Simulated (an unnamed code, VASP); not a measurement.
**One calculation of Si5GeC6, two programs**

```
Si Ge C
1.0
     2.20870   -6.62353    0.00000
     2.20870    6.62353    0.00000
     0.00000    0.00000    4.41717
Si Ge C
5 1 6
Direct
  0.33184 0.66816 0.00000
  0.66816 0.33184 0.00000
  0.83243 0.16757 0.50000
  0.00000 0.00000 0.00000
  0.16757 0.83243 0.50000
  0.50000 0.50000 0.50000
  0.84436 0.67178 0.75847
  0.00000 0.50000 0.25252
  0.15564 0.32822 0.75847
  0.32822 0.15564 0.24153
  0.50000 0.00000 0.74748
  0.67178 0.84436 0.24153
```

Alike in both runs: functional PBE; k mesh 6 × 6 × 6; occupations gaussian, width 0.02 eV; no spin polarisation.

The unnamed code relaxed the structure, and its values are those at the end. VASP's run is a single point on that final structure, the one shown.

|  | VASP | unnamed code |
| --- | --- | --- |
| version | VASP 6.6.1 | unnamed code |
| potentials or method | VASP PAW PBE potentials, release 64 (Si, Ge_d, C) | scalar-relativistic, plane waves, PAW |
| plane-wave cutoff (eV) | 600 | 420 |
| valence electrons in the cell | 58 | 58 |

```tsv
	VASP	unnamed code	unnamed code less VASP
gap on the k mesh at the Fermi level (eV)	1.47	1.47	+0.001
least direct gap on the mesh (eV)	1.49	1.50	+0.001
pressure (GPa)	-0.2	0.0	+0.21
rms of the force components (eV/Å)	0.003	0.000	-0.0032
```

With one functional, cell and mesh, what is left measures potentials, basis and numerics.

Cost of the runs:

|  | unnamed code | VASP |
| --- | --- | --- |
| wall time | 60 s | not given |
| run on | 4 threads | 1 core |
| processor | Intel Xeon at 2.5 GHz (Skylake/Cascade Lake) | virtual AMD Turin |
| launch command | `dft run input.yaml --threads 4 --pin off --max-ram 8192MiB --backend cpu --events-out ev --progress --plain --runs-dir out` | `mpirun -np 1 vasp_std > vasp.out` |

Each run was timed once on a shared host, so it is rough. The unnamed code's time covers its whole relaxation, of 4 steps. The unnamed code was a development build.
